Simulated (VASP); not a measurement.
# AlIn3N4 (P1) in VASP: notebook

AlIn3N4 is run at these levels: PBEsol; tasks: single point.

All numbers are computed with VASP 6.6.1; they aren't measurements. Logs are shortened: lines on timing, memory, paths and dates and some standing lists are left out, and cuts for length are marked.

**1. The cell of the first run**

The typed cell holds 8 atoms: a = 3.537 Å, b = 3.537 Å, c = 10.729 Å, α = 90.00°, β = 90.00°, γ = 120.00°.

**2. Single point, PBEsol**

The input, INCAR:

```
PREC = Accurate
ENCUT = 520
EDIFF = 1E-6
ISMEAR = 1
SIGMA = 0.05
LREAL = F
LASPH = T
NELM = 120
ALGO = Normal
ISIF = 2
LWAVE = F
LCHARG = T
GGA = PS
LELF = T
LVHAR = T
NBANDS = 41
GGA_COMPAT = F
```

The input, KPOINTS:

```
regular mesh
0
Gamma
  1 1 1
```

The input, POSCAR:

```
AlIn3N4
1.0
    3.5369290000      0.0000000000      0.0000000000
   -1.7684650000      3.0630700000      0.0000000000
    0.0000000000      0.0000000000     10.7288780000
Al In N
1 3 4
Direct
    0.7097820000      0.3546760000      0.2034230000
    0.6626520000      0.3105330000      0.6976490000
    0.2928300000      0.6488920000      0.4330810000
    0.3141610000      0.7113820000      0.9467590000
    0.3373390000      0.7092130000      0.1560370000
    0.3748190000      0.7118290000      0.6376380000
    0.6358730000      0.3049320000      0.3660850000
    0.6660860000      0.3984890000      0.9029540000
```

Potentials or basis: VASP PAW PBE potentials, release 64 (Al, In_d, N).

Started as:

```sh
cat potpaw_PBE.64/Al/POTCAR potpaw_PBE.64/In_d/POTCAR potpaw_PBE.64/N/POTCAR > POTCAR
mpirun -np 1 vasp_gam > vasp.out
```

OUTCAR:

```text
PREC = Accurate
   ENCUT = 520
   EDIFF = 1E-6
   ISMEAR = 1
   LREAL = F
   LASPH = T
   NELM = 120
   ISIF = 2
   GGA = PS

 ion  position               nearest neighbor table
   1  0.710  0.355  0.203-   7 1.76   5 1.99   5 2.05   5 2.28   3 3.04   3 3.29   3 3.30   4 3.32
                             4 3.40   4 3.59
   2  0.663  0.311  0.698-   6 1.94   6 2.22   8 2.22   6 2.28   4 3.25   4 3.35   3 3.43   3 3.49
                             4 3.52   3 3.57
   3  0.293  0.649  0.433-   7 2.13   7 2.14   6 2.21   7 2.22   1 3.04   1 3.29   1 3.30   2 3.43
                             2 3.49   2 3.57
   4  0.314  0.711  0.947-   8 2.04   8 2.09   8 2.16   5 2.25   2 3.25   1 3.32   2 3.35   1 3.40
                             2 3.52   1 3.59
   5  0.337  0.709  0.156-   1 1.99   1 2.05   4 2.25   1 2.28
   6  0.375  0.712  0.638-   2 1.94   3 2.21   2 2.22   2 2.28
   7  0.636  0.305  0.366-   1 1.76   3 2.13   3 2.14   3 2.22
   8  0.666  0.398  0.903-   4 2.04   4 2.09   4 2.16   2 2.22

  LATTYP: Found a hexagonal cell.
 ALAT       =     3.5369290000
 C/A-ratio  =     3.0333880041

  Lattice vectors:

 A1 = (   3.5369290000,   0.0000000000,   0.0000000000)
 A2 = (  -1.7684650000,   3.0630700000,   0.0000000000)
 A3 = (   0.0000000000,   0.0000000000,  10.7288780000)

Analysis of symmetry for initial positions (statically):
=====================================================================
 Subroutine PRICEL returns:
 Original cell was already a primitive cell.

 Routine SETGRP: Setting up the symmetry group for a
 hexagonal supercell.

 Subroutine GETGRP returns: Found  1 space group operations
 (whereof  1 operations were pure point group operations)
 out of a pool of 24 trial point group operations.

The static configuration has the point symmetry C_1 .

Analysis of symmetry for dynamics (positions and initial velocities):
=====================================================================
 Subroutine PRICEL returns:
 Original cell was already a primitive cell.

 Routine SETGRP: Setting up the symmetry group for a
 hexagonal supercell.

 Subroutine GETGRP returns: Found  1 space group operations
 (whereof  1 operations were pure point group operations)
 out of a pool of 24 trial point group operations.

The dynamic configuration has the point symmetry C_1 .

 Subroutine INISYM returns: Found  1 space group operations
[... 89 lines left out ...]
   IBRION =     -1    ionic relax: 0-MD 1-quasi-New 2-CG
   NFREE  =      0    steps in history (QN), initial steepest desc. (CG)
   ISIF   =      2    stress and relaxation
   ISYM   =      2    0-nonsym 1-usesym 2-fastsym
   POTIM  = 0.5000    time-step for ionic-motion
   TEBEG  =    0.0;   TEEND  =   0.0 temperature during run
   PSTRESS=    0.0 pullay stress
   NELECT =      62.0000    total number of electrons
   NUPDOWN=      -1.0000    fix difference up-down
   EMIN   =  10.00;   EMAX   =-10.00  energy-range for DOS
   EFERMI =   0.00;   METHOD = LEGACY
   ISMEAR =     1;   SIGMA  =   0.05  broadening in eV -4-tet -1-fermi 0-gaus
   EFERMI_NEDOS =   21; number of points for ismear=-14 and -15
   IALGO  =     38    algorithm
   IMIX   =      4    mixing-type and parameters
     AMIX     =   0.40;   BMIX     =  1.00
     AMIX_MAG =   1.60;   BMIX_MAG =  1.00
  volume/ion in A,a.u.               =      14.53        98.05
  Fermi-wavevector in a.u.,A,eV,Ry     =   1.327678  2.508948 23.983395  1.762730
  Thomas-Fermi vector in A             =   2.456973
   LORBIT       =      0    0 simple, 1 ext, 2 COOP (PROOUT), +10 PAW based schemes
   GGA     = PS    functional components
   LHFCALC =     F    Hartree Fock is set to
   AEXX    =    0.0000 exact exchange contribution
   IVDW    =     0    specifies the selected vdW correction
   LEPSILON=     F    determine dielectric tensor
   LRPA    =     F    only Hartree local field effects (RPA)
 non-spin polarized calculation
 Methfessel and Paxton  Order N= 1 SIGMA  =   0.05
  energy-cutoff  :      520.00
  volume of cell :      116.24
 maximum number of plane-waves:      1580
 NGX is ok and might be reduce to    28
   NGX = 13   NGY = 13   NGZ = 39

 number of electron      61.9999997 magnetization

 Free energy of the ion-electron system (eV)
  ---------------------------------------------------
  ext. energy  EPLUGINS =         0.00000000
  ---------------------------------------------------
  free energy    TOTEN  =       -25.30997556 eV

  energy without entropy =      -25.29044972  energy(sigma->0) =      -25.30346695

 E-fermi :   6.9686     XC(G=0): -10.8216

 val. band max:        6.9607399089   @ k =   0.0000   0.0000   0.0000
 cond. band min:       6.9780643248   @ k =   0.0000   0.0000   0.0000
 fundamental gap:      0.0173244159
 Fermi energy:         6.9686285838

 k-point     1 :       0.0000    0.0000    0.0000
  band No.  band energies     occupation
      1      -8.6041      2.00000
      2      -8.4415      2.00000
      3      -7.9787      2.00000
      4      -7.5588      2.00000
      5      -7.5362      2.00000
      6      -7.4128      2.00000
[... 33 lines left out ...]
     40      14.8942      0.00000
     41      15.1765      0.00000

------------------------ aborting loop because EDIFF is reached ----------------------------------------

  FORCE on cell =-STRESS in cart. coord.  units (eV):
  Direction    XX          YY          ZZ          XY          YZ          ZX
  --------------------------------------------------------------------------------------
  -------------------------------------------------------------------------------------
  Total       22.4389425     27.4302525     16.4376989      1.6033640      2.2879166      0.1931275
  in kB      309.2967792    378.0966387    226.5760665     22.1006554     31.5364783      2.6620561
  external PRESSURE =     304.6564948 kB  Pullay stress =       0.0000000 kB

 VOLUME and BASIS-vectors are now :
 -----------------------------------------------------------------------------
  energy-cutoff  :      520.00
  volume of cell :      116.24
      direct lattice vectors                 reciprocal lattice vectors
     3.536929000  0.000000000  0.000000000     0.282731149  0.163234971  0.000000000
    -1.768465000  3.063070000  0.000000000     0.000000000  0.326469849  0.000000000
     0.000000000  0.000000000 10.728878000     0.000000000  0.000000000  0.093206391

 POSITION                                       TOTAL-FORCE (eV/Angst)
 -----------------------------------------------------------------------------------
      1.88322      1.08640      2.18250         0.171261     -0.191806     -1.872479
      1.79459      0.95118      7.48499        -0.308489      2.933041      2.988170
     -0.11182      1.98760      4.64647         0.342450     -0.094014      2.450213
     -0.14689      2.17901     10.15766         0.317472      0.237533      2.794072
     -0.06107      2.17237      1.67410        -0.024081     -0.224967      2.578396
      0.06686      2.18038      6.84114         0.133363     -2.834999     -2.945640
      1.70978      0.93403      3.92768        -0.350266      0.642395     -3.434697
      1.65119      1.22060      9.68768        -0.281710     -0.467184     -2.558035
 -----------------------------------------------------------------------------------
    total drift:                                0.001050      0.001396     -0.000401

  FREE ENERGIE OF THE ION-ELECTRON SYSTEM (eV)
  ---------------------------------------------------
  free  energy   TOTEN  =       -25.3099755582 eV

  energy  without entropy=      -25.2904497197  energy(sigma->0) =      -25.30346695
```

stdout:

```text
POSCAR found type information on POSCAR AlInN
 POSCAR found :  3 types and       8 ions
 scaLAPACK will be used
 -----------------------------------------------------------------------------
|                                                                             |
|                                                                             |
|     You enforced a specific xc type in the INCAR file but a different       |
|     I HOPE YOU KNOW WHAT YOU ARE DOING!                                     |
|                                                                             |
 -----------------------------------------------------------------------------

 LDA part: xc-table for (Slater+PW92), standard interpolation
 POSCAR, INCAR and KPOINTS ok, starting setup
 FFT: planning ... GRIDC
 FFT: planning ... GRID_SOFT
 FFT: planning ... GRID
 WAVECAR not read
 entering main loop
```

Wall time 48 s (1 thread of Intel Xeon 8259CL, shared host); peak memory 0.23 GiB.

What came out:

* Free energy: -25.3100 eV
* Pressure: 30.5 GPa
* Largest force: 4.198 eV/Å

Forces in eV/Å, atoms in the order of the input:
```
Al   0.171 -0.192 -1.872
In  -0.308  2.933  2.988
In   0.342 -0.094  2.450
In   0.317  0.238  2.794
N   -0.024 -0.225  2.578
N    0.133 -2.835 -2.946
N   -0.350  0.642 -3.435
N   -0.282 -0.467 -2.558
```

Caveat: the k points lie up to 2.05 Å⁻¹ apart, too coarse for converged energies, forces and pressures; the PAW data sets were made with another functional, which shifts forces and pressure a little; spin-orbit coupling is left out, which moves the levels of the heavy elements.

**3. Single point, PBEsol**

The input, INCAR:

```
SYSTEM = AlIn3N4
PREC     = Accurate       ! precision mode
ENCUT    = 520            ! plane-wave cutoff, eV
EDIFF    = 1E-6           ! SCF threshold, eV
ISMEAR   = -1             ! smearing method
SIGMA    = 0.05           ! smearing width, eV
LREAL    = .False.        ! projectors in reciprocal space
LASPH    = .True.         ! aspherical terms in the spheres
NELM     = 120            ! most SCF steps
ALGO     = Normal         ! electronic algorithm
ISIF     = 2              ! what is computed and relaxed
LWAVE    = .False.        ! write WAVECAR
LCHARG   = .True.         ! write CHGCAR
GGA      = PS             ! functional
LELF     = .True.         ! ELF
LVHAR    = .True.       
NBANDS   = 41             ! bands
GGA_COMPAT= .False.
```

The input, KPOINTS:

```
Automatic mesh
0
Gamma
  1 1 1
  0.5 0.5 0.5
```

POSCAR is that of step 2.

Potentials or basis: VASP PAW PBE potentials, release 64 (Al, In_d, N).

Started as:

```sh
cat potpaw_PBE.64/Al/POTCAR potpaw_PBE.64/In_d/POTCAR potpaw_PBE.64/N/POTCAR > POTCAR
mpirun -np 1 vasp_std > vasp.out
```

OUTCAR:

```text
SYSTEM = AlIn3N4
   PREC = Accurate
   ENCUT = 520
   EDIFF = 1E-6
   ISMEAR = -1
   LREAL = .False.
   LASPH = .True.
   NELM = 120
   ISIF = 2
   GGA = PS

 ion  position               nearest neighbor table
   1  0.710  0.355  0.203-   7 1.76   5 1.99   5 2.05   5 2.28   3 3.04   3 3.29   3 3.30   4 3.32
                             4 3.40   4 3.59
   2  0.663  0.311  0.698-   6 1.94   6 2.22   8 2.22   6 2.28   4 3.25   4 3.35   3 3.43   3 3.49
                             4 3.52   3 3.57
   3  0.293  0.649  0.433-   7 2.13   7 2.14   6 2.21   7 2.22   1 3.04   1 3.29   1 3.30   2 3.43
                             2 3.49   2 3.57
   4  0.314  0.711  0.947-   8 2.04   8 2.09   8 2.16   5 2.25   2 3.25   1 3.32   2 3.35   1 3.40
                             2 3.52   1 3.59
   5  0.337  0.709  0.156-   1 1.99   1 2.05   4 2.25   1 2.28
   6  0.375  0.712  0.638-   2 1.94   3 2.21   2 2.22   2 2.28
   7  0.636  0.305  0.366-   1 1.76   3 2.13   3 2.14   3 2.22
   8  0.666  0.398  0.903-   4 2.04   4 2.09   4 2.16   2 2.22

  LATTYP: Found a hexagonal cell.
 ALAT       =     3.5369290000
 C/A-ratio  =     3.0333880041

  Lattice vectors:

[... 176 lines left out ...]
  band No.  band energies     occupation
      1      -8.9634      2.00000
      2      -8.8259      2.00000
      3      -8.6369      2.00000
      4      -7.2575      2.00000
      5      -7.2350      2.00000
      6      -7.1835      2.00000
[... 121 lines left out ...]
     40      14.5751      0.00000
     41      14.9550      0.00000

------------------------ aborting loop because EDIFF is reached ----------------------------------------

  FORCE on cell =-STRESS in cart. coord.  units (eV):
  Direction    XX          YY          ZZ          XY          YZ          ZX
  --------------------------------------------------------------------------------------
  -------------------------------------------------------------------------------------
  Total       -8.1316498     -4.5719792     -1.9903317     -0.0483935      1.9097984      0.7561562
  in kB     -112.0860798    -63.0198338    -27.4345893     -0.6670531     26.3245252     10.4228035
  external PRESSURE =     -67.5135010 kB  Pullay stress =       0.0000000 kB

 VOLUME and BASIS-vectors are now :
 -----------------------------------------------------------------------------
  energy-cutoff  :      520.00
  volume of cell :      116.24
      direct lattice vectors                 reciprocal lattice vectors
     3.536929000  0.000000000  0.000000000     0.282731149  0.163234971  0.000000000
    -1.768465000  3.063070000  0.000000000     0.000000000  0.326469849  0.000000000
     0.000000000  0.000000000 10.728878000     0.000000000  0.000000000  0.093206391

 POSITION                                       TOTAL-FORCE (eV/Angst)
 -----------------------------------------------------------------------------------
      1.88322      1.08640      2.18250        -0.805111     -0.023554     -2.881028
      1.79459      0.95118      7.48499         0.014017      3.636777      0.363267
     -0.11182      1.98760      4.64647         0.767180     -0.014905     -0.631227
     -0.14689      2.17901     10.15766         0.706371      0.757645      1.644383
     -0.06107      2.17237      1.67410         0.457170     -0.211602     -0.397360
      0.06686      2.18038      6.84114        -0.386014     -3.537685     -0.526217
      1.70978      0.93403      3.92768        -0.386948      0.507433      3.631947
      1.65119      1.22060      9.68768        -0.366664     -1.114110     -1.203765
 -----------------------------------------------------------------------------------
    total drift:                               -0.000127      0.000264     -0.000782

  FREE ENERGIE OF THE ION-ELECTRON SYSTEM (eV)
  ---------------------------------------------------
  free  energy   TOTEN  =       -52.6076147930 eV

  energy  without entropy=      -52.6076147930  energy(sigma->0) =      -52.60761479
```

It took 40 s on 1 thread of Intel Xeon 8259CL, shared host; peak memory 0.24 GiB.

What came out:

```yaml
Free_energy: -52.6076 eV
Pressure: -6.8 GPa
Largest_force: 3.688 eV/Å
Band_gap_on_the_k_mesh: 3.56 eV (least direct gap 3.58 eV)
```

Forces in eV/Å, atoms in the order of the input:
```
Al  -0.805 -0.024 -2.881
In   0.014  3.637  0.363
In   0.767 -0.015 -0.631
In   0.706  0.758  1.644
N    0.457 -0.212 -0.397
N   -0.386 -3.538 -0.526
N   -0.387  0.507  3.632
N   -0.367 -1.114 -1.204
```

Caveat: the k points lie up to 2.05 Å⁻¹ apart; the PAW data sets were made with another functional, which shifts forces and pressure a little; spin-orbit coupling is left out, which moves the levels of the heavy elements; a shifted mesh leaves out Γ, where band edges can lie. A k mesh can miss the band edges.

**4. Single point, PBEsol**

The input, INCAR:

```
SYSTEM = AlIn3N4
ALGO = Normal ; EDIFF = 1E-6
ENCUT = 520 ; GGA = PS
GGA_COMPAT = .FALSE. ; ISIF = 2
ISMEAR = -1 ; LASPH = .TRUE.
LCHARG = .FALSE. ; LREAL = .FALSE.
LWAVE = .FALSE. ; NBANDS = 41
NELM = 120 ; PREC = Accurate
SIGMA = 0.05
```

The input, KPOINTS:

```
k-points
0
G
  1 1 2
  0 0 0
```

POSCAR is that of step 3.

Started as:

```sh
cat potpaw_PBE.64/Al/POTCAR potpaw_PBE.64/In_d/POTCAR potpaw_PBE.64/N/POTCAR > POTCAR
mpirun -np 1 vasp_std > vasp.out
```

Wall time 53 s (1 thread of Intel Xeon 8259CL, shared host); peak memory 0.23 GiB.

It converged, with:

* Free energy: -25.9302 eV
* Pressure: 27.2 GPa
* Largest force: 4.000 eV/Å
* Band gap on the k mesh: 0.06 eV

Forces in eV/Å, atoms in the order of the input:
```
Al  -0.152 -0.258 -2.061
In  -0.300  2.834  2.807
In   0.295 -0.047  2.171
In   0.397  0.331  2.834
N    0.043 -0.016  2.482
N    0.226 -2.779 -2.867
N   -0.148  0.391 -2.855
N   -0.360 -0.457 -2.510
```

Stress tensor (GPa, compression positive):
```
28.70  1.43  0.67
 1.43 34.78  3.23
 0.67  3.23 18.06
```

Levels at points of the mesh, in eV from the valence-band top:
```tsv
k point	band 29	band 30	band 31	band 32	band 33	band 34
(0.00, 0.00, 0.00)	-0.23	-0.15	0.00	0.06	1.57	2.36
(0.00, 0.00, 0.50)	-0.14	-0.06	-0.04	0.91	1.36	2.08
```

Caveat: the k points lie up to 2.05 Å⁻¹ apart, too coarse for converged energies, forces and pressures; the smearing spreads over this small gap; semilocal functionals underestimate gaps, and a narrow one can read as zero; the PAW data sets were made with another functional, which shifts forces and pressure a little; spin-orbit coupling is left out, which moves the levels of the heavy elements.

**5. Overview**

```tsv
k mesh	smearing	gap on the mesh (eV)	pressure (GPa)	largest force (eV/Å)
1 × 1 × 1	methfessel-paxton 0.05 eV	-	30.5	4.20
1 × 1 × 1, shifted	fermi-dirac 0.05 eV	3.56	-6.8	3.69
1 × 1 × 2	fermi-dirac 0.05 eV	0.06	27.2	4.00
```

Alike in all rows: task single point; level PBEsol; potentials or basis VASP PAW PBE potentials, release 64 (Al, In_d, N); no spin polarisation; cell as given; cutoff (eV) 520.

Caveats: all runs use coarse meshes; the PAW data sets were made with another functional, which shifts forces and pressure a little; spin-orbit coupling is left out, which moves the levels of the heavy elements; a shifted mesh leaves out Γ, where band edges can lie (at least some runs); the smearing spreads over this small gap (at least some runs); semilocal functionals underestimate gaps, and a narrow one can read as zero (at least some runs).

Absolute energies hang on the potentials; compare differences alone.

The gap in the log of VASP goes by the Fermi energy; the results here count the filled bands.